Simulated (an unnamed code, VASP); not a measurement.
**Two plane-wave programs on MnHg**

```
Mn Hg
1.0
     3.28800    0.00000    0.00000
     0.00000    3.28800    0.00000
     0.00000    0.00000    3.31300
Mn Hg
1 1
Direct
  0.50000 0.50000 0.50000
  0.00000 0.00000 0.00000
```

Alike in both runs: task electric field gradients; functional r2SCAN; k mesh 10 × 10 × 10; occupations fermi-dirac, width 0.05 eV; collinear spin.

|  | VASP | unnamed code |
| --- | --- | --- |
| version | VASP 6.6.1 | unnamed code |
| potentials or method | VASP PAW PBE potentials, release 64 (Mn_pv, Hg) | PAW with the unnamed code's default frozen-core files, scalar-relativistic |
| plane-wave cutoff (eV) | 440 | 500 |
| valence electrons in the cell | 25 | 35 |

|  | VASP | unnamed code | unnamed code less VASP |
| --- | --- | --- | --- |
| pressure (GPa) | 3.1 | 2.7 | -0.37 |
| net moment per atom (μB) | 2.09 | 2.09 | -0.001 |
| size of the moment on the site where the two differ most (μB) | 4.12 | 4.18 | +0.059 |
| size of Vzz on the site where it differs most (V/Å²) | 0.0 | 0.4 | +0.33 |

VASP's potentials were made for PBE, not for r2SCAN. Site moments also hang on the region over which each program counts them. VASP's potentials hold 25 valence electrons a cell and the unnamed code's 35, so a difference there can come from the potentials and not from the codes. The unnamed code's warnings: stability check not made.

Neither program's run includes spin-orbit coupling.
